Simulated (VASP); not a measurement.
# GeH in VASP: single point with HSE06

Aim: the single point of GeH with HSE06.

All numbers are computed with VASP 6.6.1; they aren't measurements. Logs are shortened: lines on timing, memory, paths and dates and some standing lists are left out, and cuts for length are marked.

## Step 1: The cell of the first run

The cell holds a slab with vacuum, 4 atoms: a = 3.972 Å, b = 3.972 Å, c = 31.372 Å, α = 90.00°, β = 90.00°, γ = 120.00°.

## Step 2: Single point, HSE06 (strain -1.0%)

POSCAR reads:

```
GeH
1.0
    3.9716995003      0.0000000000      0.0000000000
   -1.9858497501      3.4395926634      0.0000000000
    0.0000000000      0.0000000000     31.3716000000
Ge H
2 2
Direct
    0.3333333333      0.6666666667      0.3307049035
    0.6666666667      0.3333333333      0.3068143815
    0.3333333333      0.6666666667      0.3795941519
    0.6666666667      0.3333333333      0.2579251331
```

INCAR.step1 reads:

```
PREC = Accurate
ENCUT = 410
EDIFF = 1E-5
ISMEAR = 0
SIGMA = 0.01
LREAL = F
LASPH = T
NELM = 120
ALGO = Normal
ISIF = 2
LWAVE = T
LCHARG = F
LDIPOL = T
IDIPOL = 3
DIPOL = 0.5 0.5 0.319
GGA = PE
NBANDS = 23
GGA_COMPAT = F
NELMDL = -8
```

INCAR.step2 reads:

```
PREC = Accurate
ENCUT = 410
EDIFF = 1E-6
ISMEAR = 0
SIGMA = 0.01
LREAL = F
LASPH = T
NELM = 120
ALGO = Normal
ISIF = 2
LWAVE = F
LCHARG = F
LDIPOL = T
IDIPOL = 3
DIPOL = 0.5 0.5 0.319
GGA = PE
LHFCALC = T
HFSCREEN = 0.2079
PRECFOCK = Normal
ISTART = 1
NBANDS = 23
GGA_COMPAT = F
```

KPOINTS reads:

```
Automatic mesh
0
Gamma
  6 6 1
```

Potentials or basis: VASP PAW PBE potentials, release 64 (Ge_d, H).

Started as:

```sh
cat potpaw_PBE.64/Ge_d/POTCAR potpaw_PBE.64/H/POTCAR > POTCAR
cp INCAR.step1 INCAR
mpirun -np 1 vasp_std > vasp.out
cp INCAR.step2 INCAR
mpirun -np 1 vasp_std > vasp.out
```

OUTCAR:

```text
PREC = Accurate
   ENCUT = 410
   EDIFF = 1E-6
   ISMEAR = 0
   LREAL = F
   LASPH = T
   NELM = 120
   ISIF = 2
   GGA = PE
   LHFCALC = T
   HFSCREEN = 0.2079
   PRECFOCK = Normal
   ISTART = 1

 ion  position               nearest neighbor table
   1  0.333  0.667  0.331-   3 1.53   2 2.41   2 2.41   2 2.41
   2  0.667  0.333  0.307-   4 1.53   1 2.41   1 2.41   1 2.41
   3  0.333  0.667  0.380-   1 1.53
   4  0.667  0.333  0.258-   2 1.53

  LATTYP: Found a hexagonal cell.
 ALAT       =     3.9716995003
 C/A-ratio  =     7.8987848899

  Lattice vectors:

 A1 = (   3.9716995003,   0.0000000000,   0.0000000000)
 A2 = (  -1.9858497501,   3.4395926634,   0.0000000000)
 A3 = (   0.0000000000,   0.0000000000,  31.3716000000)

Analysis of symmetry for initial positions (statically):
=====================================================================
 Subroutine PRICEL returns:
 Original cell was already a primitive cell.

 Routine SETGRP: Setting up the symmetry group for a
 hexagonal supercell.

 Subroutine GETGRP returns: Found 12 space group operations
 (whereof  6 operations were pure point group operations)
 out of a pool of 24 trial point group operations.

The static configuration has the point symmetry C_3v.
 The point group associated with its full space group is D_3d.

Analysis of symmetry for dynamics (positions and initial velocities):
=====================================================================
 Subroutine PRICEL returns:
 Original cell was already a primitive cell.

 Routine SETGRP: Setting up the symmetry group for a
 hexagonal supercell.

 Subroutine GETGRP returns: Found 12 space group operations
 (whereof  6 operations were pure point group operations)
 out of a pool of 24 trial point group operations.

The dynamic configuration has the point symmetry C_3v.
 The point group associated with its full space group is D_3d.

 Subroutine INISYM returns: Found 12 space group operations
 (whereof  6 operations are pure point group operations),
 and found     1 'primitive' translations

[... 88 lines left out ...]
   POTIM  = 0.5000    time-step for ionic-motion
   TEBEG  =    0.0;   TEEND  =   0.0 temperature during run
   PSTRESS=    0.0 pullay stress
   NELECT =      30.0000    total number of electrons
   NUPDOWN=      -1.0000    fix difference up-down
   EMIN   =  10.00;   EMAX   =-10.00  energy-range for DOS
   EFERMI =   0.00;   METHOD = LEGACY
   ISMEAR =     0;   SIGMA  =   0.01  broadening in eV -4-tet -1-fermi 0-gaus
   EFERMI_NEDOS =   21; number of points for ismear=-14 and -15
   IALGO  =     38    algorithm
   IMIX   =      1    mixing-type and parameters
     AMIX     =   0.40;   BMIX     =  1.00
     AMIX_MAG =   1.60;   BMIX_MAG =  1.00
  volume/ion in A,a.u.               =     107.14       723.03
  Fermi-wavevector in a.u.,A,eV,Ry     =   0.674697  1.274992  6.193584  0.455216
  Thomas-Fermi vector in A             =   1.751492
   LORBIT       =      0    0 simple, 1 ext, 2 COOP (PROOUT), +10 PAW based schemes
   GGA     = PE    functional components
   LHFCALC =     T    Hartree Fock is set to
   PRECFOCK=normal    Normal, Fast or Accurate (Low or Medium for compatibility)
   ENCUT4O =  -1.0   cutoff for four orbital integrals eV
   NKREDX  =     1    reduce k-point grid by
   NKREDY  =     1    reduce k-point grid by
   NKREDZ  =     1    reduce k-point grid by
   AEXX    =    0.2500 exact exchange contribution
   HFSCREEN=    0.2079 screening length (either q_TF or 0.3 A-1)
   HFSCREENC=   0.2079 screening length for correlation (either q_TF or 0.3 A-1)
   ENCUTFOCK=  -1.0 apply spherical cutoff to Coloumb kernel
   IVDW    =     0    specifies the selected vdW correction
   LEPSILON=     F    determine dielectric tensor
   LRPA    =     F    only Hartree local field effects (RPA)
 non-spin polarized calculation
 Gauss-broadening in eV      SIGMA  =   0.01
  energy-cutoff  :      410.00
  volume of cell :      428.57
 maximum number of plane-waves:      8179
 NGX is ok and might be reduce to    28
  NGX = 20; NGY = 20; NGZ =160

 number of electron      30.0000013 magnetization

 dipolmoment           0.000000      0.000000     -0.000001 electrons x Angstroem

 Free energy of the ion-electron system (eV)
  ---------------------------------------------------
  ext. energy  EPLUGINS =         0.00000000
  ---------------------------------------------------
  free energy    TOTEN  =       -18.12541413 eV

  energy without entropy =      -18.12541413  energy(sigma->0) =      -18.12541413

 E-fermi :  -4.0338     XC(G=0):  -1.4727

 val. band max:       -4.1212691463   @ k =   0.0000   0.0000   0.0000
 cond. band min:      -1.9602276106   @ k =   0.0000   0.0000   0.0000
 fundamental gap:      2.1610415357
 Fermi energy:        -4.0337897157

 k-point     1 :       0.0000    0.0000    0.0000
  band No.  band energies     occupation
      1     -31.2629      2.00000
      2     -31.2629      2.00000
      3     -31.1836      2.00000
      4     -31.1836      2.00000
      5     -31.1500      2.00000
      6     -31.1085      2.00000
[... 171 lines left out ...]
     22       4.3534      0.00000
     23       4.3534      0.00000

------------------------ aborting loop because EDIFF is reached ----------------------------------------

 vacuum level on the upper side and lower side of the slab       (xc-potential included)        -0.061        -0.061

  FORCE on cell =-STRESS in cart. coord.  units (eV):
  Direction    XX          YY          ZZ          XY          YZ          ZX
  --------------------------------------------------------------------------------------
  -------------------------------------------------------------------------------------
  Total        0.6674661      0.6674661     -0.0052210      0.0000000      0.0000000     -0.0000000
  in kB        2.4952827      2.4952827     -0.0195183      0.0000000      0.0000000     -0.0000000
  external PRESSURE =       1.6570157 kB  Pullay stress =       0.0000000 kB

 VOLUME and BASIS-vectors are now :
 -----------------------------------------------------------------------------
  energy-cutoff  :      410.00
  volume of cell :      428.57
      direct lattice vectors                 reciprocal lattice vectors
     3.971699500  0.000000000  0.000000000     0.251781385  0.145366050  0.000000000
    -1.985849750  3.439592663  0.000000000     0.000000000  0.290732101  0.000000000
     0.000000000  0.000000000 31.371600000     0.000000000  0.000000000  0.031875964

 POSITION                                       TOTAL-FORCE (eV/Angst)
 -----------------------------------------------------------------------------------
     -0.00000      2.29306     10.37474         0.000000      0.000000      0.032634
      1.98585      1.14653      9.62526        -0.000000      0.000000     -0.032634
     -0.00000      2.29306     11.90848         0.000000      0.000000      0.034267
      1.98585      1.14653      8.09152        -0.000000     -0.000000     -0.034267
 -----------------------------------------------------------------------------------
    total drift:                                0.000000     -0.000000      0.000039

  FREE ENERGIE OF THE ION-ELECTRON SYSTEM (eV)
  ---------------------------------------------------
  free  energy   TOTEN  =       -18.1254141294 eV

  energy  without entropy=      -18.1254141294  energy(sigma->0) =      -18.12541413

 vacuum level on the upper side and lower side of the slab         0.971         0.971
```

OUTCAR.step1:

```text
PREC = Accurate
   ENCUT = 410
   EDIFF = 1E-5
   ISMEAR = 0
   LREAL = F
   LASPH = T
   NELM = 120
   ISIF = 2
[... 400 lines left out ...]
     -0.00000      2.29306     11.90848        -0.000000      0.000000      0.220380
      1.98585      1.14653      8.09152        -0.000000     -0.000000     -0.220380
 -----------------------------------------------------------------------------------
    total drift:                                0.000000      0.000001      0.000083

  FREE ENERGIE OF THE ION-ELECTRON SYSTEM (eV)
  ---------------------------------------------------
  free  energy   TOTEN  =       -15.3492018304 eV

  energy  without entropy=      -15.3492018304  energy(sigma->0) =      -15.34920183

 vacuum level on the upper side and lower side of the slab         1.031         1.031
```

Wall time 22 min (1 thread of Intel Xeon Platinum 8488C (Sapphire Rapids), shared host); peak memory 0.59 GiB.

Results:

```
Free energy            : -18.1254 eV
Largest force          : 0.034 eV/Å
Band gap on the k mesh : 2.16 eV
```

Forces on the atoms (eV/Å):
```
Ge   0.000  0.000  0.033
Ge   0.000  0.000 -0.033
H    0.000  0.000  0.034
H    0.000  0.000 -0.034
```

Caveat: the cell differs from its parent crystal (strain -1.0%); the PAW data sets were made with another functional, which shifts forces and pressure a little.
